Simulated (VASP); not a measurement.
# Al5Ni3Pd2 (P4/mmm) in VASP: a series of runs, part 2 of 2

VASP 6.6.1.

## (3) Single point, PBE, collinear spin, ferrimagnetic start

Contents of INCAR:

```
ALGO = Normal ; EDIFF = 1E-6
ENCUT = 600 ; GGA = PE
GGA_COMPAT = F ; ISIF = 2
ISMEAR = 0 ; ISPIN = 2
LASPH = T ; LCHARG = T
LELF = T ; LMAXMIX = 4
LORBIT = 11 ; LREAL = F
LVHAR = T ; LWAVE = F
MAGMOM = 0 0 0 0 0 -2 2 -2 0 0 ; NBANDS = 48
NELM = 200 ; PREC = Accurate
SIGMA = 0.1
```

Contents of KPOINTS:

```
k-points
0
Gamma
  6 6 1
```

Contents of POSCAR:

```
Al5Ni3Pd2
1.0
    2.9028637951      0.0000000000      0.0000000000
    0.0000000000      2.9028637951      0.0000000000
    0.0000000000      0.0000000000     15.5597995851
Al Ni Pd
5 3 2
Direct
    0.5000000000      0.5000000000      0.7801038783
    0.5000000000      0.5000000000      0.0000000252
    0.5000000000      0.5000000000      0.2198960424
    0.5000000000      0.5000000000      0.4072401639
    0.5000000000      0.5000000000      0.5927598266
    0.0000000000      0.0000000000      0.6865879753
    0.0000000000      0.0000000000      0.3134119059
    0.0000000000      0.0000000000      0.4999999700
    0.0000000000      0.0000000000      0.8901762820
    0.0000000000      0.0000000000      0.1098239304
```

Potentials or basis: VASP PAW PBE potentials, release 64 (Al, Ni, Pd).

Launch:

```
cat potpaw_PBE.64/Al/POTCAR potpaw_PBE.64/Ni/POTCAR potpaw_PBE.64/Pd/POTCAR > POTCAR
mpirun -np 1 vasp_std > vasp.out
```

OUTCAR:

```text
EDIFF = 1E-6
   ENCUT = 600
   GGA = PE
   ISIF = 2
   ISMEAR = 0
   ISPIN = 2
   LASPH = T
   LORBIT = 11
   LREAL = F
   NELM = 200
   PREC = Accurate

 ion  position               nearest neighbor table
   1  0.500  0.500  0.780-   6 2.52   6 2.52   6 2.52   6 2.52   9 2.67   9 2.67   9 2.67   9 2.67
                             5 2.92
   2  0.500  0.500  0.000-   9 2.67   9 2.67   9 2.67   9 2.67  10 2.67  10 2.67  10 2.67  10 2.67

   3  0.500  0.500  0.220-   7 2.52   7 2.52   7 2.52   7 2.52  10 2.67  10 2.67  10 2.67  10 2.67
                             4 2.92
   4  0.500  0.500  0.407-   8 2.51   8 2.51   8 2.51   8 2.51   7 2.52   7 2.52   7 2.52   7 2.52
                             5 2.89   3 2.92
   5  0.500  0.500  0.593-   8 2.51   8 2.51   8 2.51   8 2.51   6 2.52   6 2.52   6 2.52   6 2.52
                             4 2.89   1 2.92
   6  0.000  0.000  0.687-   1 2.52   1 2.52   1 2.52   1 2.52   5 2.52   5 2.52   5 2.52   5 2.52
                             8 2.90   9 3.17
   7  0.000  0.000  0.313-   3 2.52   3 2.52   3 2.52   3 2.52   4 2.52   4 2.52   4 2.52   4 2.52
                             8 2.90  10 3.17
[... 1178 lines left out ...]
     0.000000000  2.902863795  0.000000000     0.000000000  0.344487400  0.000000000
     0.000000000  0.000000000 15.559799585     0.000000000  0.000000000  0.064268180

 POSITION                                       TOTAL-FORCE (eV/Angst)
 -----------------------------------------------------------------------------------
      1.45143      1.45143     12.13826        -0.000000     -0.000000      0.017009
      1.45143      1.45143      0.00000        -0.000000     -0.000000     -0.000015
      1.45143      1.45143      3.42154        -0.000000     -0.000000     -0.016991
      1.45143      1.45143      6.33658        -0.000000     -0.000000     -0.006764
      1.45143      1.45143      9.22322         0.000000      0.000000      0.006762
      0.00000      0.00000     10.68317        -0.000000      0.000000      0.034881
      0.00000      0.00000      4.87663        -0.000000     -0.000000     -0.034883
      0.00000      0.00000      7.77990        -0.000000      0.000000      0.000003
      0.00000      0.00000     13.85096        -0.000000      0.000000     -0.013479
      0.00000      0.00000      1.70884        -0.000000      0.000000      0.013478
 -----------------------------------------------------------------------------------
    total drift:                                0.000000      0.000000     -0.000009

  FREE ENERGIE OF THE ION-ELECTRON SYSTEM (eV)
  ---------------------------------------------------
  free  energy   TOTEN  =       -52.9069262974 eV

  energy  without entropy=      -52.8791586269  energy(sigma->0) =      -52.89304246

 total charge

# of ion       s       p       d       tot
------------------------------------------
    1        0.376   0.387   0.000   0.763
    2        0.371   0.372   0.000   0.744
    3        0.376   0.387   0.000   0.763
    4        0.382   0.405   0.000   0.786
    5        0.382   0.405   0.000   0.786
    6        0.465   0.492   8.462   9.420
    7        0.465   0.492   8.462   9.420
    8        0.470   0.499   8.467   9.436
    9        0.508   0.581   8.602   9.691
   10        0.508   0.581   8.602   9.691
--------------------------------------------------
tot          4.304   4.601  42.595  51.500

 magnetization (x)

# of ion       s       p       d       tot
------------------------------------------
    1        0.000   0.000   0.000   0.000
    2        0.000   0.000   0.000   0.000
    3       -0.000  -0.000   0.000  -0.000
    4       -0.000  -0.000   0.000  -0.000
    5        0.000   0.000   0.000   0.000
    6        0.000   0.000   0.000   0.000
    7        0.000  -0.000  -0.000  -0.000
    8        0.000   0.000   0.000   0.000
    9        0.000   0.000  -0.000   0.000
   10        0.000   0.000   0.000   0.000
--------------------------------------------------
tot          0.000   0.000   0.000   0.000
```

stdout:

```text
POSCAR found type information on POSCAR AlNiPd
 POSCAR found :  3 types and      10 ions
 scaLAPACK will be used
 LDA part: xc-table for (Slater+PW92), standard interpolation
 POSCAR, INCAR and KPOINTS ok, starting setup
 FFT: planning ... GRIDC
 FFT: planning ... GRID_SOFT
 FFT: planning ... GRID
 WAVECAR not read
 entering main loop
```

Wall time 9 min (1 thread of Oxide Virtual Turin-like, shared host); peak memory 0.34 GiB.

What came out:

```
Free energy                                           : -52.9069 eV
Pressure                                              : -0.2 GPa
Largest force                                         : 0.035 eV/Å
Net moment                                            : 0.00 μB per cell
Valence electrons inside the program's atomic spheres : Al 0.76, 0.74, 0.79 (each value once); Ni 9.42, 9.44 (each value once); Pd 9.69
```

Forces on the atoms (eV/Å):
```
Al   0.000  0.000  0.017
Al   0.000  0.000  0.000
Al   0.000  0.000 -0.017
Al   0.000  0.000 -0.007
Al   0.000  0.000  0.007
Ni   0.000  0.000  0.035
Ni   0.000  0.000 -0.035
Ni   0.000  0.000  0.000
Pd   0.000  0.000 -0.013
Pd   0.000  0.000  0.013
```

Caveat: the k points lie up to 0.40 Å⁻¹ apart; the moments typed at the start vanished in this run.
